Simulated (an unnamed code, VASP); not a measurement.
**One calculation of As, two programs**

INCAR

```
SYSTEM = As
PREC = Accurate ; ENCUT = 520
EDIFF = 1E-7 ; ISMEAR = -1
SIGMA = 0.1 ; LREAL = .FALSE.
LASPH = .TRUE. ; NELM = 80
ALGO = Normal ; ISIF = 2
LWAVE = .FALSE. ; LCHARG = .FALSE.
NBANDS = 8
```

KPOINTS

```
regular mesh
0
G
  13 13 13
  0 0 0
```

The input POSCAR:

```
As
1.0
    2.6017565687      0.0000000000      0.0000000000
    0.0000000000      2.6017565687      0.0000000000
    0.0000000000      0.0000000000      2.6017565687
As
1
Direct
    0.0000000000      0.0000000000      0.0000000000
```

Input for the unnamed code:

```yaml
crystal:
  lattice:
    - [2.6017565687, 0.0, 0.0]
    - [0.0, 2.6017565687, 0.0]
    - [0.0, 0.0, 2.6017565687]
  atoms:
    - { symbol: As, position: [0.0, 0.0, 0.0] }
hamiltonian:
  xc: lda
  pseudopotentials:
    kind: paw
    paw:
      As: "pseudopotentials/As.paw"
basis:
  ecutwfc: 420
  fft_grid_basis: typed
kpoints:
  mp_grid: { grid: [13, 13, 13], shift: [0, 0, 0] }
magnetization:
  spin_polarized: false
scf:
  occupations: { method: fermi_dirac, width: 0.1 }
  lower_state_search: "off"
output:
  stress: true
```

Alike in both runs: task single point; functional LDA; k mesh 13 × 13 × 13; occupations fermi-dirac, width 0.1 eV; no spin polarisation.

|  | VASP | unnamed code |
| --- | --- | --- |
| version | VASP 6.6.1 | unnamed code |
| potentials or method | VASP PAW LDA potentials, release 64 (As), cutoff 520 eV | plane waves (420 eV) with PAW, scalar-relativistic |
| valence electrons in the cell | 5 | 15 |

The unnamed code gave:

| Property | Result |
| --- | --- |
| pressure (GPa) | 9.5 |

Problem. Estimate VASP's values.

Solution. Pressure (GPa): 10.1.

LDA's correlation is that of Perdew and Zunger in VASP and of Perdew and Wang (1992) in the unnamed code. VASP's potentials hold 5 valence electrons a cell and the unnamed code's 15, so a difference there can come from the potentials and not from the codes.
